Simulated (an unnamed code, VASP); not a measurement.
## TiO2: VASP beside the unnamed code

INCAR

```
SYSTEM = TiO2
PREC = Accurate
ENCUT = 520
EDIFF = 1E-8
ISMEAR = -1
SIGMA = 0.05
LREAL = .False.
LASPH = .True.
NELM = 60
ALGO = Normal
ISIF = 2
LWAVE = .False.
LCHARG = .False.
GGA = CA
LEFG = .True.
NBANDS = 33
```

The input KPOINTS:

```
Automatic mesh
0
Gamma
  7 7 10
  0 0 0
```

File POSCAR:

```
TiO2
1.0
    4.5940000000      0.0000000000      0.0000000000
    0.0000000000      4.5940000000      0.0000000000
    0.0000000000      0.0000000000      3.0477700000
Ti O
2 4
Direct
    0.0000000000      0.0000000000      0.0000000000
    0.5000000000      0.5000000000      0.5000000000
    0.3060000000      0.3060000000      0.0000000000
    0.1940000000      0.8060000000      0.5000000000
    0.6940000000      0.6940000000      0.0000000000
    0.8060000000      0.1940000000      0.5000000000
```

Input for the unnamed code:

```yaml
crystal:
  lattice:
    - [4.594, 0.0, 0.0]
    - [0.0, 4.594, 0.0]
    - [0.0, 0.0, 3.04777]
  atoms:
    - { symbol: Ti, position: [0.0, 0.0, 0.0] }
    - { symbol: Ti, position: [0.5, 0.5, 0.5] }
    - { symbol: O, position: [0.306, 0.306, 0.0] }
    - { symbol: O, position: [0.194, 0.806, 0.5] }
    - { symbol: O, position: [0.694, 0.694, 0.0] }
    - { symbol: O, position: [0.806, 0.194, 0.5] }
kpoints:
  mp_grid: { grid: [7, 7, 10] }
scf:
  occupations: { method: fermi_dirac, width: 0.05 }
hamiltonian:
  xc: lda
  pseudopotentials: { kind: all_electron, datasets: crystal }
output:
  forces: true
  stress: true
  eigenvalues: true
  efg: { contact_densities: true }
```

Change from the starting cell: zz strain of +3 %, crystal datasets.

Alike in both runs: task electric field gradients; functional LDA; k mesh 7 × 7 × 10; occupations fermi-dirac, width 0.05 eV; no spin polarisation.

```csv
,VASP,unnamed code
version,VASP 6.6.1,unnamed code
potentials or method,"VASP PAW LDA potentials, release 64 (Ti_sv, O), cutoff 520 eV","all-electron PAW with datasets made for the crystal, scalar-relativistic"
```

|  | VASP | unnamed code | unnamed code less VASP |
| --- | --- | --- | --- |
| pressure (GPa) | -14.3 | -15.1 | -0.86 |
| traceless stress, the component that is largest in VASP (GPa) | -7.70 | -7.92 | -0.222 |
| rms of the force components (eV/Å) | 0.004 | 0.006 | +0.0029 |
| size of Vzz on the site where it differs most (V/Å²) | 20.3 | 21.2 | +0.92 |

LDA's correlation is that of Perdew and Zunger in VASP and of Perdew and Wang (1992) in the unnamed code. Atom by atom the forces differ by 0.010 eV/Å (rms over components). The unnamed code ran all-electron here, and VASP with PAW potentials.

Cost of the runs:

|  | VASP | unnamed code |
| --- | --- | --- |
| wall time | not given | 17 s |
| run on | 1 core | 2 threads |
| processor | Intel Xeon Platinum 8559C (Emerald Rapids) | Arm Neoverse V1 |
| launch command | `mpirun -np 1 vasp_std > vasp.out` | `dft run input.yaml --threads 2 --pin off --max-ram 8192MiB --backend cpu --events-out ev --progress --plain --runs-dir out` |

Each time is that of a single run on a shared host, so it is rough. A run may also have computed things that aren't shown. The unnamed code was a development build. These times show the scale of the cost.
